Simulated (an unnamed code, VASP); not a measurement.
# C6F in VASP and in the unnamed code

Contents of INCAR:

```
SYSTEM = C6F
  PREC = Accurate
  ENCUT = 520
  EDIFF = 1E-7
  ISMEAR = 0
  SIGMA = 0.05
  LREAL = .False.
  LASPH = .True.
  NELM = 150
  ALGO = Normal
  ISIF = 2
  LWAVE = .False.
  LCHARG = .False.
  ISPIN = 2
  MAGMOM = 0 0 0 0 0 0 1
  LORBIT = 11
  LDIPOL = .True.
  IDIPOL = 3
  DIPOL = 0.5 0.5 0.507
  GGA = PE
  IVDW = 12
  NBANDS = 28
```

File KPOINTS:

```
Automatic mesh
0
Gamma
  12 12 1
  0 0 0
```

The input POSCAR:

```
C6F
1.0
    2.4649373947      0.0000000000      0.0000000000
    1.2324826697      2.1346903356      0.0000000000
    0.0000000000      0.0000000000     25.7486608086
C F
6 1
Direct
    0.1656238016      0.1656238016      0.3301142558
    0.4989565373      0.4989565373      0.3301441471
    0.4979139711      0.4979139711      0.4611480831
    0.8312467067      0.8312467067      0.4611779744
    0.8302041406      0.8302041406      0.5921819104
    0.1635368762      0.1635368762      0.5922118017
    0.1635368762      0.1635368762      0.7785530693
```

Input for the unnamed code:

```yaml
crystal:
  lattice:
    - [2.4649373947, 0.0, 0.0]
    - [1.2324826697, 2.1346903356, 0.0]
    - [0.0, 0.0, 25.7486608086]
  atoms:
    - { symbol: C, position: [0.1656238016, 0.1656238016, 0.3301142558] }
    - { symbol: C, position: [0.4989565373, 0.4989565373, 0.3301441471] }
    - { symbol: C, position: [0.4979139711, 0.4979139711, 0.4611480831] }
    - { symbol: C, position: [0.8312467067, 0.8312467067, 0.4611779744] }
    - { symbol: C, position: [0.8302041406, 0.8302041406, 0.5921819104] }
    - { symbol: C, position: [0.1635368762, 0.1635368762, 0.5922118017] }
    - { symbol: F, position: [0.1635368762, 0.1635368762, 0.7785530693], spin: 1.0 }
basis:
  ecutwfc: 420
kpoints:
  mp_grid: { grid: [12, 12, 1] }
hamiltonian:
  xc: pbe
  dispersion: d3bj
scf:
  occupations: { method: gaussian, width: 0.05 }
output:
  forces: true
  stress: true
  eigenvalues: true
  populations: true
  write_density: true
  write_potential: true
  elf: true
  volumetric_format: npy
magnetization:
  spin_polarized: true
efield:
  axis: 3
  dipole_correction: true
  ramp_width: 0.04
```

Alike in both runs: task single point; functional PBE; dispersion D3(BJ); k mesh 12 × 12 × 1; occupations gaussian, width 0.05 eV; collinear spin.

|  | VASP | unnamed code |
| --- | --- | --- |
| version | VASP 6.6.1 | unnamed code |
| potentials or method | VASP PAW PBE potentials, release 64 (C, F) | scalar-relativistic, plane waves, PAW |
| plane-wave cutoff (eV) | 520 | 420 |
| valence electrons in the cell | 31 | 31 |

The unnamed code gave:

```
gap on the k mesh at the Fermi level (eV)                     : none
rms of the force components (eV/Å)                            : 0.015
net moment per atom (μB)                                      : 0.14
size of the moment on the site where the two differ most (μB) : 0.95
```

Q: Which values does VASP return?

A: gap on the k mesh at the Fermi level (eV): none; rms of the force components (eV/Å): 0.015; net moment per atom (μB): 0.14; size of the moment on the site where the two differ most (μB): 0.87.

Site moments also hang on the region over which each program counts them. Atom by atom the forces differ by 0.000 eV/Å (rms over components). A gap of «none» marks a metal or a gap that the smearing closes. The unnamed code's warnings: stability check not made, vacuum below fermi, xc potential rough in thin density.

Run times:

- unnamed code: 79 s of wall time on 1 thread of an AMD EPYC 7R43 (Zen 3), started by `dft run input.yaml --threads 1 --pin off --max-ram 2560MiB --backend cpu --events-out ev --progress --plain --runs-dir out`.

Each run was timed once on a host shared with other jobs, which can slow it. A run may also have computed things that aren't shown. The unnamed code was a development build.
